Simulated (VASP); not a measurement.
Here is a VASP 6.6.1 calculation.

File POSCAR:

```
WS2
1.0
    3.1835163552      0.0000000000      0.0000000000
   -1.5917581776      2.7570060369      0.0000000000
    0.0000000000      0.0000000000     16.9505778900
W S
1 2
Direct
    0.0000000000      0.0000000000      0.0000000000
    0.3333333333      0.6666666667      0.0920005100
    0.3333333333      0.6666666667      0.9079994900
```

The input INCAR.step1:

```
SYSTEM = WS2
PREC     = Accurate       ! precision mode
ENCUT    = 520            ! plane-wave cutoff, eV
EDIFF    = 1E-5           ! SCF threshold, eV
ISMEAR   = -1             ! smearing method
SIGMA    = 0.05           ! smearing width, eV
LREAL    = .False.        ! projectors in reciprocal space
LASPH    = .True.         ! aspherical terms in the spheres
NELM     = 80             ! most SCF steps
ALGO     = Normal         ! electronic algorithm
ISIF     = 2              ! what is computed and relaxed
LWAVE    = .True.         ! write WAVECAR
LCHARG   = .False.        ! write CHGCAR
NBANDS   = 20             ! bands
GGA      = PE             ! functional
```

Contents of INCAR.step2:

```
SYSTEM = WS2
PREC     = Accurate       ! precision mode
ENCUT    = 520            ! plane-wave cutoff, eV
EDIFF    = 1E-6           ! SCF threshold, eV
ISMEAR   = -1             ! smearing method
SIGMA    = 0.05           ! smearing width, eV
LREAL    = .False.        ! projectors in reciprocal space
LASPH    = .True.         ! aspherical terms in the spheres
NELM     = 80             ! most SCF steps
ALGO     = Normal         ! electronic algorithm
ISIF     = 2              ! what is computed and relaxed
LWAVE    = .False.        ! write WAVECAR
LCHARG   = .False.        ! write CHGCAR
GGA      = PE             ! functional
LHFCALC  = .True.         ! exact exchange
AEXX     = 0.25           ! exact-exchange fraction
PRECFOCK = Normal       
NBANDS   = 20             ! bands
ISTART   = 1
```

File KPOINTS:

```
regular mesh
0
Gamma
  5 5 1
  0 0 0
```

Potentials or basis: VASP PAW PBE potentials, release 64 (W_sv, S).

Launch:

```sh
$ cat potpaw_PBE.64/W_sv/POTCAR potpaw_PBE.64/S/POTCAR > POTCAR
$ cp INCAR.step1 INCAR
$ mpirun -np 1 vasp_std > vasp.out
$ cp INCAR.step2 INCAR
$ mpirun -np 1 vasp_std > vasp.out
```

(1) What does it give for the band gap on the k mesh?

(2) Predict the largest force.

Results:

(1) 3.52 eV (least direct gap 4.05 eV).

(2) 0.265 eV/Å.

Caveat: the k points lie up to 0.46 Å⁻¹ apart; there is no dipole correction, which matters where the two faces differ; the PAW data sets were made with another functional, which shifts forces and pressure a little; spin-orbit coupling is left out, which moves the levels of the heavy elements.

Time and hardware: a run of the PBE0 single point behind this (3 atoms in its input) took 6.7 min of wall time on one MPI rank of AMD EPYC 7R13 (Zen 3). The host was shared, so the time is rough.
